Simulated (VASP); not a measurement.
Here is a VASP 6.6.1 calculation.

INCAR

```
SYSTEM = EuBi
PREC = Accurate
ENCUT = 520
EDIFF = 1E-6
ISMEAR = 0
SIGMA = 0.05
LREAL = .False.
LASPH = .True.
NELM = 150
ALGO = Normal
ISIF = 2
LWAVE = .False.
LCHARG = .False.
ISPIN = 2
MAGMOM = 7.25 0
LORBIT = 11
LMAXMIX = 6
GGA = PE
NBANDS = 27
```

File KPOINTS:

```
Automatic mesh
0
Gamma
  8 8 8
  0 0 0
```

The input POSCAR:

```
EuBi
1.0
    0.0000000000      3.6416141711      3.6416141711
    3.6416141711      0.0000000000      3.6416141711
    3.6416141711      3.6416141711      0.0000000000
Eu Bi
1 1
Direct
    0.0000000000      0.0000000000      0.0000000000
    0.2500000000      0.2500000000      0.2500000000
```

Potentials or basis: VASP PAW PBE potentials, release 64 (Eu, Bi_d).

Command:

```bash
$ cat potpaw_PBE.64/Eu/POTCAR potpaw_PBE.64/Bi_d/POTCAR > POTCAR
$ mpirun -np 1 vasp_std > vasp.out
```

**Question.** Predict the pressure.

**Answer.** 1.1 GPa.

**Question.** Estimate the band gap on the k mesh.

**Answer.** Zero (filled and empty bands overlap).

**Question.** What does it give for the site moments?

**Answer.** Eu +6.40; Bi -0.32 μB.

Caveat: spin-orbit coupling is left out, which moves the levels of the heavy elements; without U or exact exchange the f levels are misplaced, which can close gaps and shift moments and volumes. The state reached can hang on the start; a lower one may exist.

Run time: the PBE single point behind this (2 atoms in its input) took 6.9 min of wall time on one MPI rank of Intel Xeon 6975P-C. The host was shared with other jobs.
